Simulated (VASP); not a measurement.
A run of VASP 6.6.1:

Contents of INCAR:

```
SYSTEM = Mg3CdS2
PREC = Accurate
ENCUT = 600
EDIFF = 1E-7
ISMEAR = 0
SIGMA = 0.1
LREAL = .FALSE.
LASPH = .TRUE.
NELM = 120
ALGO = Normal
ISIF = 3
LWAVE = .FALSE.
LCHARG = .FALSE.
GGA = PE
IBRION = 2
NSW = 100
EDIFFG = -0.01
GGA_COMPAT = .FALSE.
NELMIN = 4
```

KPOINTS

```
regular mesh
0
G
  12 12 4
  0 0 0
```

Contents of POSCAR:

```
Mg3CdS2
1.0
    3.6585488220      0.0000000000      0.0000000000
   -1.8292744110      3.1683962209      0.0000000000
    0.0000000000      0.0000000000     11.1680321086
Mg Cd S
3 1 2
Direct
    0.6666666667      0.3333333333      0.6161230233
    0.3333333333      0.6666666667      0.3420074163
    0.0000000000      0.0000000000      0.0708305733
    0.0000000000      0.0000000000      0.8224339913
    0.0000000000      0.0000000000      0.4753280282
    0.6666666667      0.3333333333      0.2018672876
```

Potentials or basis: VASP PAW PBE potentials, release 64 (Mg, Cd, S).

Launch:

```bash
$ cat potpaw_PBE.64/Mg/POTCAR potpaw_PBE.64/Cd/POTCAR potpaw_PBE.64/S/POTCAR > POTCAR
$ mpirun -np 1 vasp_std > vasp.out
```

Hardware: 1 thread of Oxide Virtual Turin-like Processor (shared host).

Q: How long does it take, and how much memory?

A: Run time: 6.4 min on 1 thread of Oxide Virtual Turin-like Processor, with other jobs on the host, peak memory 0.41 GiB. Counts: scf iterations 42, k points 69, ion steps 5.
